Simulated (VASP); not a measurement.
# Hf3N4 (kn) (Fd-3m) in VASP: single point with PBEsol

Aim: the single point of Hf3N4 (kn) with PBEsol.

Everything below comes from runs of VASP 6.6.1. Logs are shortened: lines on timing, memory, paths and dates and some standing lists are left out, and cuts for length are marked.

## Step 1: The cell of the first run

The structure is cubic, space group Fd-3m (No. 227). Conventional cell: a = 9.005 Å, b = 9.005 Å, c = 9.005 Å, α = 90.00°, β = 90.00°, γ = 90.00°. Within 2.9 Å of Hf (site symmetry -3m) lie 6 N at 2.18 Å. Hf (site symmetry -43m) has 4 N at 2.07 Å within 2.7 Å. N (site symmetry 3m) has 4 Hf at 2.07 to 2.18 Å within 2.7 Å.

## Step 2: Single point, PBEsol

The input, INCAR:

```
SYSTEM = Hf3N4
ALGO     = Normal         ! electronic algorithm
EDIFF    = 1E-6           ! SCF threshold, eV
ENCUT    = 600            ! plane-wave cutoff, eV
GGA      = PS             ! functional
GGA_COMPAT= .False.      
ISIF     = 2              ! what is computed and relaxed
ISMEAR   = 0              ! smearing method
LASPH    = .True.         ! aspherical terms in the spheres
LCHARG   = .False.        ! write CHGCAR
LREAL    = .False.        ! projectors in reciprocal space
LWAVE    = .False.        ! write WAVECAR
NBANDS   = 63             ! bands
NELM     = 120            ! most SCF steps
PREC     = Accurate       ! precision mode
SIGMA    = 0.02           ! smearing width, eV
```

The input, KPOINTS:

```
k-points
0
Gamma
  4 4 4
  0 0 0
```

The input, POSCAR:

```
Hf3N4
1.0
    0.0000000000      4.5025297517      4.5025297517
    4.5025297517      0.0000000000      4.5025297517
    4.5025297517      4.5025297517      0.0000000000
Hf N
6 8
Direct
    0.1250000000      0.1250000000      0.6250000000
    0.1250000000      0.1250000000      0.1250000000
    0.7500000000      0.7500000000      0.7500000000
    0.1250000000      0.6250000000      0.1250000000
    0.5000000000      0.5000000000      0.5000000000
    0.6250000000      0.1250000000      0.1250000000
    0.3672637888      0.3672637888      0.8982086335
    0.3672637888      0.8982086335      0.3672637888
    0.8982086335      0.3672637888      0.3672637888
    0.3672637888      0.3672637888      0.3672637888
    0.8827362112      0.8827362112      0.8827362112
    0.3517913665      0.8827362112      0.8827362112
    0.8827362112      0.8827362112      0.3517913665
    0.8827362112      0.3517913665      0.8827362112
```

Potentials or basis: VASP PAW PBE potentials, release 64 (Hf_pv, N).

Run with:

```bash
$ cat potpaw_PBE.64/Hf_pv/POTCAR potpaw_PBE.64/N/POTCAR > POTCAR
$ mpirun -np 1 vasp_std > vasp.out
```

OUTCAR:

```text
SYSTEM = Hf3N4
   EDIFF = 1E-6
   ENCUT = 600
   GGA = PS
   ISIF = 2
   ISMEAR = 0
   LASPH = .True.
   LREAL = .False.
   NELM = 120
   PREC = Accurate

 ion  position               nearest neighbor table
   1  0.125  0.125  0.625-  10 2.18  11 2.18   8 2.18   9 2.18  12 2.18  14 2.18   2 3.18   2 3.18
                             4 3.18   6 3.18   4 3.18   6 3.18   3 3.73   5 3.73   5 3.73   3 3.73
   2  0.125  0.125  0.125-   8 2.18   9 2.18  12 2.18  14 2.18  13 2.18   7 2.18   1 3.18   4 3.18
                             6 3.18   1 3.18   4 3.18   6 3.18   3 3.73   5 3.73   3 3.73   5 3.73
   3  0.750  0.750  0.750-  12 2.07  13 2.07  14 2.07  11 2.07   6 3.73   4 3.73   6 3.73   1 3.73
                             2 3.73   2 3.73   1 3.73   2 3.73   4 3.73   4 3.73   6 3.73   1 3.73
   4  0.125  0.625  0.125-  10 2.18  11 2.18   7 2.18   9 2.18  12 2.18  13 2.18   2 3.18   1 3.18
                             1 3.18   2 3.18   6 3.18   6 3.18   5 3.73   3 3.73   5 3.73   3 3.73
   5  0.500  0.500  0.500-   7 2.07   8 2.07   9 2.07  10 2.07   4 3.73   6 3.73   2 3.73   4 3.73
                             6 3.73   1 3.73   1 3.73   2 3.73   2 3.73   4 3.73   6 3.73   1 3.73
   6  0.625  0.125  0.125-  10 2.18  11 2.18   7 2.18   8 2.18  13 2.18  14 2.18   2 3.18   1 3.18
                             4 3.18   1 3.18   2 3.18   4 3.18   5 3.73   3 3.73   5 3.73   3 3.73
   7  0.367  0.367  0.898-   5 2.07   2 2.18   4 2.18   6 2.18
   8  0.367  0.898  0.367-   5 2.07   2 2.18   1 2.18   6 2.18
   9  0.898  0.367  0.367-   5 2.07   2 2.18   4 2.18   1 2.18
  10  0.367  0.367  0.367-   5 2.07   4 2.18   1 2.18   6 2.18
  11  0.883  0.883  0.883-   3 2.07   1 2.18   4 2.18   6 2.18
  12  0.352  0.883  0.883-   3 2.07   2 2.18   1 2.18   4 2.18
  13  0.883  0.883  0.352-   3 2.07   2 2.18   4 2.18   6 2.18
  14  0.883  0.352  0.883-   3 2.07   2 2.18   1 2.18   6 2.18

  LATTYP: Found a face centered cubic cell.
 ALAT       =     9.0050595034

  Lattice vectors:

 A1 = (   0.0000000000,   4.5025297517,   4.5025297517)
 A2 = (   4.5025297517,   0.0000000000,   4.5025297517)
 A3 = (   4.5025297517,   4.5025297517,   0.0000000000)

Analysis of symmetry for initial positions (statically):
=====================================================================
 Subroutine PRICEL returns:
 Original cell was already a primitive cell.

 Routine SETGRP: Setting up the symmetry group for a
 face centered cubic supercell.

 Subroutine GETGRP returns: Found 48 space group operations
 (whereof 24 operations were pure point group operations)
 out of a pool of 48 trial point group operations.

The static configuration has the point symmetry T_d .
 The point group associated with its full space group is O_h .

Analysis of symmetry for dynamics (positions and initial velocities):
=====================================================================
 Subroutine PRICEL returns:
 Original cell was already a primitive cell.

 Routine SETGRP: Setting up the symmetry group for a
 face centered cubic supercell.

 Subroutine GETGRP returns: Found 48 space group operations
 (whereof 24 operations were pure point group operations)
 out of a pool of 48 trial point group operations.

The dynamic configuration has the point symmetry T_d .
 The point group associated with its full space group is O_h .

 Subroutine INISYM returns: Found 48 space group operations
 (whereof 24 operations are pure point group operations),
 and found     1 'primitive' translations

----------------------------------------------------------------------------------------

                                     Primitive cell

  volume of cell :     182.5575

  direct lattice vectors                    reciprocal lattice vectors
     0.000000000  4.502529752  4.502529752    -0.111048683  0.111048683  0.111048683
     4.502529752  0.000000000  4.502529752     0.111048683 -0.111048683  0.111048683
     4.502529752  4.502529752  0.000000000     0.111048683  0.111048683 -0.111048683

  length of vectors
     6.367538640  6.367538640  6.367538640     0.192341961  0.192341961  0.192341961

  position of ions in fractional coordinates (direct lattice)
     0.125000000  0.125000000  0.625000000
     0.125000000  0.125000000  0.125000000
     0.750000000  0.750000000  0.750000000
     0.125000000  0.625000000  0.125000000
[... 41 lines left out ...]
     0.027762171  0.027762171 -0.027762171     0.000000000  0.000000000  0.250000000

  Length of vectors
     0.048085490  0.048085490  0.048085490

  Shift w.r.t. Gamma in fractional coordinates (k-lattice)
     0.000000000  0.000000000  0.000000000

 Subroutine IBZKPT returns following result:
 ===========================================

 Found      8 irreducible k-points:

 Following reciprocal coordinates:
            Coordinates               Weight
  0.000000  0.000000  0.000000      1.000000
  0.250000  0.000000  0.000000      8.000000
  0.500000  0.000000  0.000000      4.000000
  0.250000  0.250000  0.000000      6.000000
  0.500000  0.250000  0.000000     24.000000
 -0.250000  0.250000  0.000000     12.000000
  0.500000  0.500000  0.000000      3.000000
 -0.250000  0.500000  0.250000      6.000000
   k-points           NKPTS =      8   k-points in BZ     NKDIM =      8   number of bands    NBANDS=     63
   number of dos      NEDOS =    301   number of ions     NIONS =     14
   total plane-waves  NPLWV = 157464
   dimension x,y,z NGX =    54 NGY =   54 NGZ =   54
   dimension x,y,z NGXF=   108 NGYF=  108 NGZF=  108
   ions per type =               6   8
   NGX,Y,Z   is equivalent  to a cutoff of  14.10, 14.10, 14.10 a.u.
   NGXF,Y,Z  is equivalent  to a cutoff of  28.20, 28.20, 28.20 a.u.
 SYSTEM =  Hf3N4
   PREC   = accura    normal or accurate (medium, high low for compatibility)
   ISTART =      0    job   : 0-new  1-cont  2-samecut
   ICHARG =      2    charge: 1-file 2-atom 10-const
   ISPIN  =      1    spin polarized calculation?
   LNONCOLLINEAR =      F non collinear calculations
   LSORBIT =      F    spin-orbit coupling
   LASPH  =      T    aspherical Exc in radial PAW
   ENCUT  =  600.0 eV  44.10 Ry    6.64 a.u.  12.72 12.72 12.72*2*pi/ulx,y,z
   NELM   =    120;   NELMIN=  2; NELMDL= -5     # of ELM steps
   EDIFF  = 0.1E-05   stopping-criterion for ELM
   LREAL  =      F    real-space projection
   EDIFFG = 0.1E-04   stopping-criterion for IOM
   NSW    =      0    number of steps for IOM
   IBRION =     -1    ionic relax: 0-MD 1-quasi-New 2-CG
   NFREE  =      0    steps in history (QN), initial steepest desc. (CG)
   ISIF   =      2    stress and relaxation
   ISYM   =      2    0-nonsym 1-usesym 2-fastsym
   POTIM  = 0.5000    time-step for ionic-motion
   TEBEG  =    0.0;   TEEND  =   0.0 temperature during run
   PSTRESS=    0.0 pullay stress
   NELECT =     100.0000    total number of electrons
   NUPDOWN=      -1.0000    fix difference up-down
   EMIN   =  10.00;   EMAX   =-10.00  energy-range for DOS
   EFERMI =   0.00;   METHOD = LEGACY
   ISMEAR =     0;   SIGMA  =   0.02  broadening in eV -4-tet -1-fermi 0-gaus
   EFERMI_NEDOS =   21; number of points for ismear=-14 and -15
   IALGO  =     38    algorithm
   IMIX   =      4    mixing-type and parameters
     AMIX     =   0.40;   BMIX     =  1.00
     AMIX_MAG =   1.60;   BMIX_MAG =  1.00
  volume/ion in A,a.u.               =      13.04        88.00
  Fermi-wavevector in a.u.,A,eV,Ry     =   1.339496  2.531281 24.412264  1.794251
  Thomas-Fermi vector in A             =   2.467884
   LORBIT       =      0    0 simple, 1 ext, 2 COOP (PROOUT), +10 PAW based schemes
   GGA     = PS    functional components
   LHFCALC =     F    Hartree Fock is set to
   AEXX    =    0.0000 exact exchange contribution
   IVDW    =     0    specifies the selected vdW correction
   LEPSILON=     F    determine dielectric tensor
   LRPA    =     F    only Hartree local field effects (RPA)
 non-spin polarized calculation
 Gauss-broadening in eV      SIGMA  =   0.02
  energy-cutoff  :      600.00
  volume of cell :      182.56
 maximum number of plane-waves:      6116
 NGX is ok and might be reduce to    54
   NGX = 25   NGY = 25   NGZ = 25

 number of electron     100.0000001 magnetization

 Free energy of the ion-electron system (eV)
  ---------------------------------------------------
  ext. energy  EPLUGINS =         0.00000000
  ---------------------------------------------------
  free energy    TOTEN  =      -156.36441520 eV

  energy without entropy =     -156.36441520  energy(sigma->0) =     -156.36441520

 E-fermi :   4.3398     XC(G=0): -11.6484

 val. band max:        4.1694847545   @ k =   0.5000   0.5000   0.0000
 cond. band min:       4.9643008505   @ k =   0.0000   0.0000   0.0000
 fundamental gap:      0.7948160960
 Fermi energy:         4.3397670516

 k-point     1 :       0.0000    0.0000    0.0000
  band No.  band energies     occupation
      1     -26.0936      2.00000
      2     -25.7701      2.00000
      3     -25.7701      2.00000
      4     -25.7701      2.00000
      5     -25.6420      2.00000
      6     -25.6420      2.00000
[... 509 lines left out ...]
     61       8.9824      0.00000
     62       8.9824      0.00000
 [bands above 62 left out]

------------------------ aborting loop because EDIFF is reached ----------------------------------------

  FORCE on cell =-STRESS in cart. coord.  units (eV):
  Direction    XX          YY          ZZ          XY          YZ          ZX
  --------------------------------------------------------------------------------------
  -------------------------------------------------------------------------------------
  Total       -1.9740348     -1.9740348     -1.9740348     -0.0000000     -0.0000000      0.0000000
  in kB      -17.3246960    -17.3246960    -17.3246960     -0.0000000     -0.0000000      0.0000000
  external PRESSURE =     -17.3246960 kB  Pullay stress =       0.0000000 kB

 VOLUME and BASIS-vectors are now :
 -----------------------------------------------------------------------------
  energy-cutoff  :      600.00
  volume of cell :      182.56
      direct lattice vectors                 reciprocal lattice vectors
     0.000000000  4.502529752  4.502529752    -0.111048683  0.111048683  0.111048683
     4.502529752  0.000000000  4.502529752     0.111048683 -0.111048683  0.111048683
     4.502529752  4.502529752  0.000000000     0.111048683  0.111048683 -0.111048683

 POSITION                                       TOTAL-FORCE (eV/Angst)
 -----------------------------------------------------------------------------------
      3.37690      3.37690      1.12563         0.000000     -0.000000     -0.000000
      1.12563      1.12563      1.12563         0.000000     -0.000000     -0.000000
      6.75379      6.75379      6.75379         0.000000     -0.000000     -0.000000
      3.37690      1.12563      3.37690         0.000000     -0.000000     -0.000000
      4.50253      4.50253      4.50253         0.000000     -0.000000     -0.000000
      1.12563      3.37690      3.37690         0.000000     -0.000000     -0.000000
      5.69783      5.69783      3.30723         0.036976      0.036976     -0.036976
      5.69783      3.30723      5.69783         0.036976     -0.036976      0.036976
      3.30723      5.69783      5.69783        -0.036976      0.036976      0.036976
      3.30723      3.30723      3.30723        -0.036976     -0.036976     -0.036976
      7.94909      7.94909      7.94909         0.036976      0.036976      0.036976
      7.94909      5.55850      5.55850         0.036976     -0.036976     -0.036976
      5.55850      5.55850      7.94909        -0.036976     -0.036976      0.036976
      5.55850      7.94909      5.55850        -0.036976      0.036976     -0.036976
 -----------------------------------------------------------------------------------
    total drift:                                0.000000      0.000000      0.000000

  FREE ENERGIE OF THE ION-ELECTRON SYSTEM (eV)
  ---------------------------------------------------
  free  energy   TOTEN  =      -156.3644152040 eV

  energy  without entropy=     -156.3644152040  energy(sigma->0) =     -156.36441520
```

Wall time 5.9 min (1 thread of Intel Xeon 8259CL, shared host); peak memory 0.43 GiB.

Results:

```yaml
Free_energy: -156.3644 eV
Pressure: -1.7 GPa
Largest_force: 0.064 eV/Å
Band_gap_on_the_k_mesh: 0.79 eV, indirect (least direct gap 0.97 eV)
```

Forces on the atoms (eV/Å):
```
Hf   0.000  0.000  0.000
Hf   0.000  0.000  0.000
Hf   0.000  0.000  0.000
Hf   0.000  0.000  0.000
Hf   0.000  0.000  0.000
Hf   0.000  0.000  0.000
N    0.037  0.037 -0.037
N    0.037 -0.037  0.037
N   -0.037  0.037  0.037
N   -0.037 -0.037 -0.037
N    0.037  0.037  0.037
N    0.037 -0.037 -0.037
N   -0.037 -0.037  0.037
N   -0.037  0.037 -0.037
```

Caveat: the PAW data sets were made with another functional, which shifts forces and pressure a little; spin-orbit coupling is left out, which moves the levels of the heavy elements.
